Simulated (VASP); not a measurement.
# Hf7N: single point with PBE

Hf7N:

```
Hf N
1.0
     0.00000    4.34877    4.34877
     4.34877    0.00000    4.34877
     4.34877    4.34877    0.00000
Hf N
7 1
Direct
  0.50000 0.50000 0.50000
  0.00000 0.00000 0.50000
  0.50000 0.00000 0.50000
  0.00000 0.50000 0.50000
  0.50000 0.50000 0.00000
  0.00000 0.50000 0.00000
  0.50000 0.00000 0.00000
  0.00000 0.00000 0.00000
```

The cell was generated, and may not be a known phase.

| Property | Result |
| --- | --- |
| Program | VASP 6.6.1 |
| Task | single point |
| Functional | PBE |
| Potentials or basis | VASP PAW PBE potentials, release 64 (Hf_pv, N) |
| Cutoff | 600 eV |
| k mesh | 3 × 3 × 3 |
| Occupations | gaussian, width 0.2 eV |
| Spin | no spin polarisation |

```
Pressure               : -0.8 GPa
Band gap on the k mesh : zero (an odd number of electrons rules out a gap without spin polarisation)
```

Levels at points of the mesh, in eV from the Fermi level:
```tsv
k point	band 35	band 36	band 37	band 38	band 39	band 40
(0.00, 0.00, 0.00)	-1.70	-0.68	0.99	1.10	1.10	1.10
```

Wall time 110 s on 1 thread of Intel(R) Xeon(R) Processor (Emerald Rapids), with other jobs on the host, peak memory 0.35 GiB.

Caveat: the k points lie up to 0.42 Å⁻¹ apart, too coarse for converged energies and pressures of a metal; spin-orbit coupling is left out, which moves the levels of the heavy elements.
